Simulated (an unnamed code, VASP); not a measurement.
**One calculation of Zn2SnN, two programs**

The input INCAR:

```
ALGO = Normal
EDIFF = 1E-6
EDIFFG = -0.04
ENCUT = 600
GGA = PE
IBRION = 2
ISIF = 3
ISMEAR = 0
LASPH = T
LCHARG = F
LREAL = F
LWAVE = F
NELM = 80
NSW = 90
PREC = Accurate
SIGMA = 0.1
```

File KPOINTS:

```
k-points
0
Gamma
  6 6 2
```

The input POSCAR:

```
Zn2SnN
1.0
    4.0325458100      0.0000000000      0.0000000000
   -2.0162729100      3.4922871200      0.0000000000
    0.0000000000      0.0000000000      9.5191179500
Zn Sn N
2 1 1
Direct
    0.0000000000      0.0000000000      0.8172122500
    0.0000000000      0.0000000000      0.1827877500
    0.0000000000      0.0000000000      0.5000000000
    0.0000000000      0.0000000000      0.0000000000
```

Input for the unnamed code:

```yaml
crystal:
  lattice:
    - [4.03254581, 0.0, 0.0]
    - [-2.01627291, 3.49228712, 0.0]
    - [0.0, 0.0, 9.51911795]
  atoms:
    - { symbol: Zn, position: [0.0, 0.0, 0.81721225] }
    - { symbol: Zn, position: [0.0, 0.0, 0.18278775] }
    - { symbol: Sn, position: [0.0, 0.0, 0.5] }
    - { symbol: "N", position: [0.0, 0.0, 0.0] }
basis:
  ecutwfc: 420
kpoints:
  mp_grid: { grid: [6, 6, 2] }
hamiltonian:
  xc: pbe
scf:
  occupations: { method: gaussian, width: 0.1 }
  lower_state_search: "off"
output:
  forces: true
  stress: true
  eigenvalues: true
relax:
  adjacent_minimum: "off"
  f_tol: 0.04
  max_steps: 70
  cell: { stress_tol: 0.4 }
```

Alike in both runs: task relaxation of cell and atoms; functional PBE; k mesh 6 × 6 × 2; occupations gaussian, width 0.1 eV; no spin polarisation.

|  | VASP | unnamed code |
| --- | --- | --- |
| version | VASP 6.6.1 | unnamed code |
| potentials or method | VASP PAW PBE potentials, release 64 (Zn, Sn_d, N), cutoff 600 eV | scalar-relativistic, plane waves, PAW |
| valence electrons in the cell | 43 | 43 |

|  | VASP | unnamed code | unnamed code less VASP |
| --- | --- | --- | --- |
| gap on the k mesh at the Fermi level, each at its own relaxed structure (eV) | none | none | - |
| relaxed volume (Å³/atom) | 20.40 | 20.73 | +0.331 |
| relaxed cell length with the largest relative difference (Å) | 3.270 | 3.298 | +0.0279 |

A gap of «none» marks a metal or a gap that the smearing closes.

Noted on VASP's run: the volume moved by over 15 %.

Run times:

|  | unnamed code | VASP |
| --- | --- | --- |
| wall time | 31 s | not given |
| run on | 1 thread | 1 core |
| processor | Arm Neoverse V2 | AMD EPYC 9R45 (Zen 5) |
| launch command | `dft run input.yaml --threads 1 --pin off --max-ram 2560MiB --backend cpu --events-out ev --progress --plain --runs-dir out` | `mpirun -np 1 vasp_std > vasp.out` |

Each time is that of a single run on a host shared with other jobs, which can slow it. The unnamed code's time covers its whole relaxation, of 8 steps. The unnamed code was a development build. These times show the scale of the cost.
